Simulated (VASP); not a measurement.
# Co (P6_3/mmc) in VASP: notebook, part 2 of 2

VASP 6.6.1. The steps go on from the part before.

### 3 Single point, PBE, collinear spin, ferromagnetic start

The input, INCAR:

```
PREC = Accurate
ENCUT = 600
EDIFF = 1E-6
ISMEAR = -1
SIGMA = 0.0612
LREAL = False
LASPH = True
NELM = 200
ALGO = Normal
ISIF = 2
LWAVE = False
LCHARG = False
ISPIN = 2
MAGMOM = 1.8 1.8
LORBIT = 11
LMAXMIX = 4
GGA = PE
NBANDS = 20
GGA_COMPAT = False
```

The input, KPOINTS:

```
Automatic mesh
0
Gamma
  12 12 7
```

The input, POSCAR:

```
Co
1.0
    2.4904417549      0.0000000000      0.0000000000
   -1.2452208774      2.1567858264      0.0000000000
    0.0000000000      0.0000000000      4.0424850566
Co
2
Direct
    0.3333333333      0.6666666667      0.2500000000
    0.6666666667      0.3333333333      0.7500000000
```

Potentials or basis: VASP PAW PBE potentials, release 64 (Co).

Run with:

```bash
$ cat potpaw_PBE.64/Co/POTCAR > POTCAR
$ mpirun -np 1 vasp_std > vasp.out
```

OUTCAR:

```text
PREC = Accurate
   ENCUT = 600
   EDIFF = 1E-6
   ISMEAR = -1
   LREAL = False
   LASPH = True
   NELM = 200
   ISIF = 2
   ISPIN = 2
   LORBIT = 11
   GGA = PE

 ion  position               nearest neighbor table
   1  0.333  0.667  0.250-   2 2.48   2 2.48   2 2.48   2 2.48   2 2.48   2 2.48
   2  0.667  0.333  0.750-   1 2.48   1 2.48   1 2.48   1 2.48   1 2.48   1 2.48

  LATTYP: Found a hexagonal cell.
 ALAT       =     2.4904417549
 C/A-ratio  =     1.6232000000

  Lattice vectors:

 A1 = (   2.4904417549,   0.0000000000,   0.0000000000)
 A2 = (  -1.2452208774,   2.1567858264,   0.0000000000)
 A3 = (   0.0000000000,   0.0000000000,   4.0424850566)

Analysis of symmetry for initial positions (statically):
=====================================================================
 Subroutine PRICEL returns:
 Original cell was already a primitive cell.

 Routine SETGRP: Setting up the symmetry group for a
 hexagonal supercell.

 Subroutine GETGRP returns: Found 24 space group operations
 (whereof 12 operations were pure point group operations)
 out of a pool of 24 trial point group operations.

The static configuration has the point symmetry D_3d.
 The point group associated with its full space group is D_6h.

Analysis of symmetry for dynamics (positions and initial velocities):
=====================================================================
 Subroutine PRICEL returns:
 Original cell was already a primitive cell.

 Routine SETGRP: Setting up the symmetry group for a
 hexagonal supercell.

 Subroutine GETGRP returns: Found 24 space group operations
 (whereof 12 operations were pure point group operations)
 out of a pool of 24 trial point group operations.

The dynamic configuration has the point symmetry D_3d.
 The point group associated with its full space group is D_6h.

Analysis of structural, dynamic, and magnetic symmetry:
[... 153 lines left out ...]
  ---------------------------------------------------
  ext. energy  EPLUGINS =         0.00000000
  ---------------------------------------------------
  free energy    TOTEN  =       -14.07693179 eV

  energy without entropy =      -14.05325972  energy(sigma->0) =      -14.06509575

 E-fermi :  10.2412     XC(G=0): -13.4000

 val. band max:       10.2273070566   @ k =   0.0000   0.0000   0.1429
 cond. band min:      10.2509004553   @ k =   0.2500   0.0000   0.2857
 fundamental gap:      0.0235933987
 Fermi energy:        10.2412367997

 spin component 1

 k-point     1 :       0.0000    0.0000    0.0000
  band No.  band energies     occupation
      1       1.3412      1.00000
      2       5.1140      1.00000
      3       7.6138      1.00000
      4       7.6570      1.00000
      5       7.6570      1.00000
      6       7.9637      1.00000
[... 541 lines left out ...]
     19      33.4376      0.00000
     20      34.9743      0.00000

 [... further k-points ...]

 spin component 2

 k-point     1 :       0.0000    0.0000    0.0000
  band No.  band energies     occupation
      1       1.3386      1.00000
      2       6.0605      1.00000
      3       9.2479      1.00000
      4       9.3009      1.00000
      5       9.3009      1.00000
      6       9.6609      0.99992
[... 541 lines left out ...]
     19      33.6391      0.00000
     20      35.3088      0.00000

 [... further k-points ...]

------------------------ aborting loop because EDIFF is reached ----------------------------------------

  FORCE on cell =-STRESS in cart. coord.  units (eV):
  Direction    XX          YY          ZZ          XY          YZ          ZX
  --------------------------------------------------------------------------------------
  -------------------------------------------------------------------------------------
  Total        0.0136990      0.0136990     -0.2497032      0.0000000      0.0000000     -0.0000000
  in kB        1.0108067      1.0108067    -18.4248062      0.0000000      0.0000000     -0.0000000
  external PRESSURE =      -5.4677309 kB  Pullay stress =       0.0000000 kB

 VOLUME and BASIS-vectors are now :
 -----------------------------------------------------------------------------
  energy-cutoff  :      600.00
  volume of cell :       21.71
      direct lattice vectors                 reciprocal lattice vectors
     2.490441755  0.000000000  0.000000000     0.401535189  0.231826449  0.000000000
    -1.245220877  2.156785826  0.000000000     0.000000000  0.463652899  0.000000000
     0.000000000  0.000000000  4.042485057     0.000000000  0.000000000  0.247372590

 POSITION                                       TOTAL-FORCE (eV/Angst)
 -----------------------------------------------------------------------------------
     -0.00000      1.43786      1.01062         0.000000     -0.000000      0.000000
      1.24522      0.71893      3.03186        -0.000000      0.000000      0.000000
 -----------------------------------------------------------------------------------
    total drift:                                0.000000     -0.000000     -0.000000

  FREE ENERGIE OF THE ION-ELECTRON SYSTEM (eV)
  ---------------------------------------------------
  free  energy   TOTEN  =       -14.0769317888 eV

  energy  without entropy=      -14.0532597201  energy(sigma->0) =      -14.06509575

 total charge

# of ion       s       p       d       tot
------------------------------------------
    1        0.488   0.521   7.262   8.271
    2        0.488   0.521   7.262   8.271
--------------------------------------------------
tot          0.977   1.042  14.524  16.543

 magnetization (x)

# of ion       s       p       d       tot
------------------------------------------
    1       -0.014  -0.053   1.704   1.636
    2       -0.014  -0.053   1.704   1.636
--------------------------------------------------
tot         -0.029  -0.107   3.408   3.272
```

OSZICAR:

```text
N       E                     dE             d eps       ncg     rms          rms(c)
DAV:   1     0.903589558954E+02    0.90359E+02   -0.86521E+03  6392   0.132E+03
DAV:   2    -0.113252698930E+02   -0.10168E+03   -0.91945E+02  6140   0.229E+02
DAV:   3    -0.161191965307E+02   -0.47939E+01   -0.45895E+01  6932   0.595E+01
DAV:   4    -0.161913432740E+02   -0.72147E-01   -0.72087E-01  7420   0.643E+00
DAV:   5    -0.161934552755E+02   -0.21120E-02   -0.21119E-02  7176   0.107E+00    0.148E+01
DAV:   6    -0.145161438680E+02    0.16773E+01   -0.75423E+00  6908   0.566E+01    0.704E+00
DAV:   7    -0.141085247518E+02    0.40762E+00   -0.11881E+00  7148   0.207E+01    0.377E+00
DAV:   8    -0.140916411230E+02    0.16884E-01   -0.16909E-02  7960   0.131E+00    0.184E+00
DAV:   9    -0.140767609184E+02    0.14880E-01   -0.35618E-03  9632   0.102E+00    0.545E-01
DAV:  10    -0.140768555092E+02   -0.94591E-04   -0.42942E-04  8008   0.255E-01    0.298E-01
DAV:  11    -0.140769326880E+02   -0.77179E-04   -0.25545E-04  8816   0.267E-01    0.265E-02
DAV:  12    -0.140769326439E+02    0.44089E-07   -0.24913E-05  6516   0.405E-02    0.149E-02
DAV:  13    -0.140769317888E+02    0.85517E-06   -0.18556E-06  6216   0.173E-02
   1 F= -.14076932E+02 E0= -.14065096E+02  d E =-.236721E-01  mag=     3.2325
```

It took 45 s on 1 thread of Intel Xeon (Emerald Rapids), shared host; peak memory 0.18 GiB.

What came out:

```yaml
Free_energy: -14.0769 eV
Pressure: -0.5 GPa
Net_moment: 3.23 μB per cell
Site_moments: Co +1.64 μB
Valence_electrons_inside_the_program's_atomic_spheres: Co 8.27
```

Stress tensor (GPa, compression positive):
```
 0.10  0.00  0.00
 0.00  0.10  0.00
 0.00  0.00 -1.84
```
